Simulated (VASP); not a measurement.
# GaN in VASP: single point with PBEsol+D4

Aim: the single point of GaN with PBEsol+D4.

Program: VASP 6.6.1. These are calculated values, not measurements. Logs are shortened: lines on timing, memory, paths and dates and some standing lists are left out, and cuts for length are marked.

## 1. The cell of the first run

The cell holds a slab with vacuum, 2 atoms: a = 3.214 Å, b = 3.214 Å, c = 21.560 Å, α = 90.00°, β = 90.00°, γ = 120.00°.

## 2. Single point, PBEsol+D4

Input file INCAR:

```
SYSTEM = GaN
PREC = Accurate
ENCUT = 520
EDIFF = 1E-6
ISMEAR = 0
SIGMA = 0.04
LREAL = .False.
LASPH = .True.
NELM = 120
ALGO = Normal
ISIF = 2
LWAVE = .False.
LCHARG = .True.
LDIPOL = .True.
IDIPOL = 3
DIPOL = 0.5 0.5 0.649
GGA = PS
IVDW = 13
LELF = .True.
LVHAR = .True.
LVACPOTAV = .True.
NBANDS = 16
GGA_COMPAT = .False.
NELMDL = -8
```

Input file KPOINTS:

```
Automatic mesh
0
Gamma
  12 12 1
  0 0 0
```

Input file POSCAR:

```
GaN
1.0
    3.2137712531      0.0000000000      0.0000000000
   -1.6068856266      2.7832075471      0.0000000000
    0.0000000000      0.0000000000     21.5600000000
Ga N
1 1
Direct
    0.3333333333      0.6666666667      0.6481359955
    0.0000000000      0.0000000000      0.6491565721
```

Potentials or basis: VASP PAW PBE potentials, release 64 (Ga_d, N).

Run with:

```console
cat potpaw_PBE.64/Ga_d/POTCAR potpaw_PBE.64/N/POTCAR > POTCAR
mpirun -np 1 vasp_std > vasp.out
```

OUTCAR:

```text
SYSTEM = GaN
   PREC = Accurate
   ENCUT = 520
   EDIFF = 1E-6
   ISMEAR = 0
   LREAL = .False.
   LASPH = .True.
   NELM = 120
   ISIF = 2
   GGA = PS
   IVDW = 13
   NELMDL = -8

 ion  position               nearest neighbor table
   1  0.333  0.667  0.648-   2 1.86   2 1.86   2 1.86
   2  0.000  0.000  0.649-   1 1.86   1 1.86   1 1.86

  LATTYP: Found a hexagonal cell.
 ALAT       =     3.2137712531
 C/A-ratio  =     6.7086293025

  Lattice vectors:

 A1 = (   3.2137712531,   0.0000000000,   0.0000000000)
 A2 = (  -1.6068856266,   2.7832075471,   0.0000000000)
 A3 = (   0.0000000000,   0.0000000000,  21.5600000000)

Analysis of symmetry for initial positions (statically):
=====================================================================
 Subroutine PRICEL returns:
 Original cell was already a primitive cell.

 Routine SETGRP: Setting up the symmetry group for a
 hexagonal supercell.

 Subroutine GETGRP returns: Found  6 space group operations
 (whereof  6 operations were pure point group operations)
 out of a pool of 24 trial point group operations.

The static configuration has the point symmetry C_3v.

Analysis of symmetry for dynamics (positions and initial velocities):
=====================================================================
 Subroutine PRICEL returns:
 Original cell was already a primitive cell.

 Routine SETGRP: Setting up the symmetry group for a
 hexagonal supercell.

 Subroutine GETGRP returns: Found  6 space group operations
 (whereof  6 operations were pure point group operations)
 out of a pool of 24 trial point group operations.

The dynamic configuration has the point symmetry C_3v.

 Subroutine INISYM returns: Found  6 space group operations
 (whereof  6 operations are pure point group operations),
 and found     1 'primitive' translations

----------------------------------------------------------------------------------------

                                     Primitive cell

  volume of cell :     192.8454

  direct lattice vectors                    reciprocal lattice vectors
     3.213771253  0.000000000  0.000000000     0.311160914  0.179648837  0.000000000
    -1.606885627  2.783207547  0.000000000     0.000000000  0.359297675  0.000000000
     0.000000000  0.000000000 21.560000000     0.000000000  0.000000000  0.046382189

  length of vectors
     3.213771253  3.213771253 21.560000000     0.359297675  0.359297675  0.046382189

  position of ions in fractional coordinates (direct lattice)
     0.333333333  0.666666667  0.648135995
     0.000000000  0.000000000  0.649156572

  ion indices of the primitive-cell ions
   primitive index   ion index
                 1           1
                 2           2

----------------------------------------------------------------------------------------

 KPOINTS: Automatic mesh

Automatic generation of k-mesh.
 Grid dimensions read from file:
 generate k-points for:   12   12    1

 Generating k-lattice:

  Cartesian coordinates                     Fractional coordinates (reciprocal lattice)
     0.025930076  0.014970736  0.000000000     0.083333333  0.000000000  0.000000000
     0.000000000  0.029941473  0.000000000     0.000000000  0.083333333  0.000000000
     0.000000000  0.000000000  0.046382189     0.000000000  0.000000000  1.000000000

  Length of vectors
     0.029941473  0.029941473  0.046382189

  Shift w.r.t. Gamma in fractional coordinates (k-lattice)
     0.000000000  0.000000000  0.000000000

 Subroutine IBZKPT returns following result:
 ===========================================

 Found     19 irreducible k-points:

 Following reciprocal coordinates:
            Coordinates               Weight
  0.000000  0.000000  0.000000      1.000000
  0.083333 -0.000000  0.000000      6.000000
  0.166667 -0.000000  0.000000      6.000000
  0.250000 -0.000000  0.000000      6.000000
  0.333333 -0.000000  0.000000      6.000000
  0.416667 -0.000000  0.000000      6.000000
[... 11 lines left out ...]
  0.333333  0.250000  0.000000     12.000000
  0.333333  0.333333  0.000000      2.000000
   k-points           NKPTS =     19   k-points in BZ     NKDIM =     19   number of bands    NBANDS=     16
   number of dos      NEDOS =    301   number of ions     NIONS =      2
   total plane-waves  NPLWV =  92160
   dimension x,y,z NGX =    24 NGY =   24 NGZ =  160
   dimension x,y,z NGXF=    48 NGYF=   48 NGZF=  320
   ions per type =               1   1
   NGX,Y,Z   is equivalent  to a cutoff of  12.42, 12.42, 12.34 a.u.
   NGXF,Y,Z  is equivalent  to a cutoff of  24.83, 24.83, 24.67 a.u.
 SYSTEM =  GaN
   PREC   = accura    normal or accurate (medium, high low for compatibility)
   ISTART =      0    job   : 0-new  1-cont  2-samecut
   ICHARG =      2    charge: 1-file 2-atom 10-const
   ISPIN  =      1    spin polarized calculation?
   LNONCOLLINEAR =      F non collinear calculations
   LSORBIT =      F    spin-orbit coupling
   LASPH  =      T    aspherical Exc in radial PAW
   ENCUT  =  520.0 eV  38.22 Ry    6.18 a.u.   5.98  5.98 40.09*2*pi/ulx,y,z
   NELM   =    120;   NELMIN=  2; NELMDL= -8     # of ELM steps
   EDIFF  = 0.1E-05   stopping-criterion for ELM
   LREAL  =      F    real-space projection
   EDIFFG = 0.1E-04   stopping-criterion for IOM
   NSW    =      0    number of steps for IOM
   IBRION =     -1    ionic relax: 0-MD 1-quasi-New 2-CG
   NFREE  =      0    steps in history (QN), initial steepest desc. (CG)
   ISIF   =      2    stress and relaxation
   ISYM   =      2    0-nonsym 1-usesym 2-fastsym
   POTIM  = 0.5000    time-step for ionic-motion
   TEBEG  =    0.0;   TEEND  =   0.0 temperature during run
   PSTRESS=    0.0 pullay stress
   NELECT =      18.0000    total number of electrons
   NUPDOWN=      -1.0000    fix difference up-down
   EMIN   =  10.00;   EMAX   =-10.00  energy-range for DOS
   EFERMI =   0.00;   METHOD = LEGACY
   ISMEAR =     0;   SIGMA  =   0.04  broadening in eV -4-tet -1-fermi 0-gaus
   EFERMI_NEDOS =   21; number of points for ismear=-14 and -15
   IALGO  =     38    algorithm
   IMIX   =      4    mixing-type and parameters
     AMIX     =   0.40;   BMIX     =  1.00
     AMIX_MAG =   1.60;   BMIX_MAG =  1.00
  volume/ion in A,a.u.               =      96.42       650.69
  Fermi-wavevector in a.u.,A,eV,Ry     =   0.742613  1.403335  7.503261  0.551474
  Thomas-Fermi vector in A             =   1.837533
   LORBIT       =      0    0 simple, 1 ext, 2 COOP (PROOUT), +10 PAW based schemes
   GGA     = PS    functional components
   LHFCALC =     F    Hartree Fock is set to
   AEXX    =    0.0000 exact exchange contribution
   IVDW    =    13    specifies the selected vdW correction
   LEPSILON=     F    determine dielectric tensor
   LRPA    =     F    only Hartree local field effects (RPA)
 non-spin polarized calculation
 Gauss-broadening in eV      SIGMA  =   0.04
  energy-cutoff  :      520.00
  volume of cell :      192.85
 maximum number of plane-waves:      5280
 NGX is ok and might be reduce to    24
   NGX = 11   NGY = 11   NGZ = 81

 dipolmoment           0.000000      0.000000     -0.000001 electrons x Angstroem

 number of electron      17.9999983 magnetization

 dipolmoment           0.000000      0.000000      0.006324 electrons x Angstroem

 Free energy of the ion-electron system (eV)
  ---------------------------------------------------
  ext. energy  EPLUGINS =         0.00000000
  ---------------------------------------------------
  free energy    TOTEN  =       -12.24180227 eV

  energy without entropy =      -12.24180227  energy(sigma->0) =      -12.24180227

 E-fermi :  -4.0177     XC(G=0):  -2.0474

 val. band max:       -4.1843232028   @ k =   0.3333   0.3333   0.0000
 cond. band min:      -2.0236649476   @ k =   0.0000   0.0000   0.0000
 fundamental gap:      2.1606582552
 Fermi energy:        -4.0177399112

 k-point     1 :       0.0000    0.0000    0.0000
  band No.  band energies     occupation
      1     -19.4260      2.00000
      2     -17.5331      2.00000
      3     -17.5331      2.00000
      4     -17.2831      2.00000
      5     -17.2831      2.00000
      6     -16.6044      2.00000
[... 8 lines left out ...]
     15       2.9117      0.00000
     16       3.2430      0.00000

 k-point     2 :       0.0833   -0.0000    0.0000
  band No.  band energies     occupation
      1     -19.3727      2.00000
      2     -17.5366      2.00000
      3     -17.5135      2.00000
      4     -17.2916      2.00000
      5     -17.2843      2.00000
      6     -16.5674      2.00000
[... 8 lines left out ...]
     15       3.0634      0.00000
     16       3.3097      0.00000

 k-point     3 :       0.1667   -0.0000    0.0000
  band No.  band energies     occupation
      1     -19.2312      2.00000
      2     -17.5396      2.00000
      3     -17.4594      2.00000
      4     -17.3146      2.00000
      5     -17.2877      2.00000
      6     -16.4505      2.00000
[... 8 lines left out ...]
     15       3.4810      0.00000
     16       3.5137      0.00000

 k-point     4 :       0.2500   -0.0000    0.0000
  band No.  band energies     occupation
      1     -19.0534      2.00000
      2     -17.5273      2.00000
      3     -17.3835      2.00000
      4     -17.3453      2.00000
      5     -17.2922      2.00000
      6     -16.2377      2.00000
[... 8 lines left out ...]
     15       3.8756      0.00000
     16       4.0011      0.00000
[... 229 lines left out ...]
 k-point    17 :       0.2500    0.2500    0.0000
  band No.  band energies     occupation
      1     -18.7577      2.00000
      2     -17.5109      2.00000
      3     -17.3855      2.00000
      4     -17.3208      2.00000
      5     -17.2436      2.00000
      6     -15.4104      2.00000
[... 8 lines left out ...]
     15       5.4070      0.00000
     16       5.5632      0.00000

 k-point    18 :       0.3333    0.2500    0.0000
  band No.  band energies     occupation
      1     -18.7127      2.00000
      2     -17.5018      2.00000
      3     -17.3892      2.00000
      4     -17.3292      2.00000
      5     -17.2317      2.00000
      6     -15.1582      2.00000
[... 8 lines left out ...]
     15       6.3348      0.00000
     16       6.4182      0.00000

 k-point    19 :       0.3333    0.3333    0.0000
  band No.  band energies     occupation
      1     -18.6933      2.00000
      2     -17.5045      2.00000
      3     -17.3866      2.00000
      4     -17.3362      2.00000
      5     -17.2313      2.00000
      6     -15.0544      2.00000
[... 8 lines left out ...]
     15       7.1087      0.00000
     16       7.4274      0.00000

------------------------ aborting loop because EDIFF is reached ----------------------------------------

  DFT-D4 for vdW energy calculation

  Edisp (eV):   -0.14763

  FORCE on cell =-STRESS in cart. coord.  units (eV):
  Direction    XX          YY          ZZ          XY          YZ          ZX
  --------------------------------------------------------------------------------------
  -------------------------------------------------------------------------------------
  Total      -1.35684    -1.35684    -0.01540     0.00000     0.00000     0.00000
  in kB     -11.27277   -11.27277    -0.12793     0.00000     0.00000     0.00000
  external pressure =       -7.56 kB  Pullay stress =        0.00 kB

 VOLUME and BASIS-vectors are now :
 -----------------------------------------------------------------------------
  energy-cutoff  :      520.00
  volume of cell :      192.85
      direct lattice vectors                 reciprocal lattice vectors
     3.213771253  0.000000000  0.000000000     0.311160914  0.179648837  0.000000000
    -1.606885627  2.783207547  0.000000000     0.000000000  0.359297675  0.000000000
     0.000000000  0.000000000 21.560000000     0.000000000  0.000000000  0.046382189

 POSITION                                       TOTAL-FORCE (eV/Angst)
 -----------------------------------------------------------------------------------
     -0.00000      1.85547     13.97381        -0.000000      0.000000      0.087975
      0.00000      0.00000     13.99582         0.000000     -0.000000     -0.087975
 -----------------------------------------------------------------------------------
    total drift:                               -0.000005      0.000004     -0.000728

  FREE ENERGIE OF THE ION-ELECTRON SYSTEM (eV)
  ---------------------------------------------------
  free  energy   TOTEN  =       -12.3894354530 eV

  energy  without entropy=      -12.3894354530  energy(sigma->0) =      -12.38943545

 vacuum level on the upper side and lower side of the slab         1.280         1.152
```

It took 74 s on 1 thread of Intel Xeon 8481C, shared host; peak memory 0.31 GiB.

Results:

- Free energy: -12.3894 eV
- Largest force: 0.088 eV/Å
- Band gap on the k mesh: 2.16 eV (least direct gap 2.49 eV)
- Dispersion energy per atom: -0.074 eV

Forces in eV/Å, atoms in the order of the input:
```
Ga   0.000  0.000  0.088
N    0.000  0.000 -0.088
```

Levels at points of the mesh, in eV from the valence-band top:
```tsv
k point	band 5	band 6	band 7	band 8	band 9	band 10	band 11	band 12	band 13	band 14
(0.00, 0.00, 0.00)	-13.10	-12.42	-2.59	-0.33	-0.33	2.16	4.92	5.24	5.69	6.07
(0.50, 0.00, 0.00)	-13.04	-11.24	-6.14	-2.12	-0.34	4.71	5.17	8.28	9.34	9.65
```

Caveat: the PAW data sets were made with another functional, which shifts forces and pressure a little.
